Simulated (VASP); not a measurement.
A run of VASP 6.6.1:

INCAR

```
PREC = Accurate ; ENCUT = 500
EDIFF = 1E-6 ; ISMEAR = 0
SIGMA = 0.1 ; LREAL = F
LASPH = T ; NELM = 120
ALGO = Normal ; ISIF = 2
LWAVE = F ; LCHARG = T
GGA = PE ; LELF = T
LVHAR = T ; NBANDS = 27
GGA_COMPAT = F
```

File KPOINTS:

```
Automatic mesh
0
Gamma
  12 12 4
```

Contents of POSCAR:

```
AlInAsP3
1.0
    3.4264082469      0.0000000000      0.0000000000
    0.0000000000      3.4264082469      0.0000000000
    0.0000000000      0.0000000000     10.1799043293
Al In P As
1 1 3 1
Direct
    0.0000000000      0.0000000000      0.7707980177
    0.5000000000      0.5000000000      0.5964379349
    0.0000000000      0.0000000000      0.0087477876
    0.5000000000      0.5000000000      0.0440543646
    0.5000000000      0.5000000000      0.2658091382
    0.0000000000      0.0000000000      0.3431715470
```

Potentials or basis: VASP PAW PBE potentials, release 64 (Al, In_d, P, As).

Command:

```console
$ cat potpaw_PBE.64/Al/POTCAR potpaw_PBE.64/In_d/POTCAR potpaw_PBE.64/P/POTCAR potpaw_PBE.64/As/POTCAR > POTCAR
$ mpirun -np 1 vasp_std > vasp.out
```

Hardware: 1 thread of AMD EPYC 7R13 Processor (Zen 3), with other jobs on the host.

Question: Estimate the wall time of this run.

Answer: Run time: 2.9 min on 1 thread of AMD EPYC 7R13 Processor (Zen 3), on a shared host, peak memory 0.39 GiB. Counts: scf iterations 13, k points 84.
